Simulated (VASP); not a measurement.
Wanted: the native input for a VASP 6.6.1 run.

```yaml
Task: single point
Functional: PBE
Potentials_or_basis: VASP PAW PBE potentials, release 64 (Cd, N, Pt)
Cutoff: 520 eV
k_mesh: 4 × 3 × 3
Occupations: methfessel-paxton, width 0.15 eV
Spin: no spin polarisation
Dipole_correction: no
Further_INCAR_settings: ALGO = Normal; EDIFF = 1e-07; NBANDS = 29
```

The structure of CdPt2N2 lies in POSCAR:

```
CdPt2N2
1.0
   -3.6352910000     -0.0182680000      0.0649590000
   -0.0862100000     -3.6470270000      3.7176190000
   -0.0479660000      3.7614280000      3.8335690000
Cd N Pt
1 2 2
Direct
   -0.0124491424      0.9946589514      0.9816475633
    0.0871191518      0.6665082860      0.2811127071
    0.0426644750      0.3214036233      0.6913441083
    0.5067789607      0.2012533340      0.2151723178
    0.5003548867      0.7511928147      0.7694210711
```

One way to write it, as run:

INCAR

```
PREC = Accurate ; ENCUT = 520
EDIFF = 1E-7 ; ISMEAR = 1
SIGMA = 0.15 ; LREAL = F
LASPH = T ; NELM = 100
ALGO = Normal ; ISIF = 2
LWAVE = F ; LCHARG = F
GGA = PE ; NBANDS = 29
```

KPOINTS

```
Automatic mesh
0
Gamma
  4 3 3
```

Potentials or basis: VASP PAW PBE potentials, release 64 (Cd, N, Pt).

Command:

```sh
$ cat potpaw_PBE.64/Cd/POTCAR potpaw_PBE.64/N/POTCAR potpaw_PBE.64/Pt/POTCAR > POTCAR
$ mpirun -np 1 vasp_std > vasp.out
```

It gave:

The pressure is -5.7 GPa and the largest force is 5.154 eV/Å. The band gap on the k mesh is zero (bands 21 and 22 overlap by 0.49 eV).

Caveat: the k points lie up to 0.43 Å⁻¹ apart; spin-orbit coupling is left out, which moves the levels of the heavy elements; forces of over 1 eV/Å act on the atoms, so gaps and moduli don't describe the material at rest.

Wall time 38 s on 1 thread of Intel(R) Xeon(R) Platinum 8488C (Sapphire Rapids), on a shared host, peak memory 0.23 GiB.
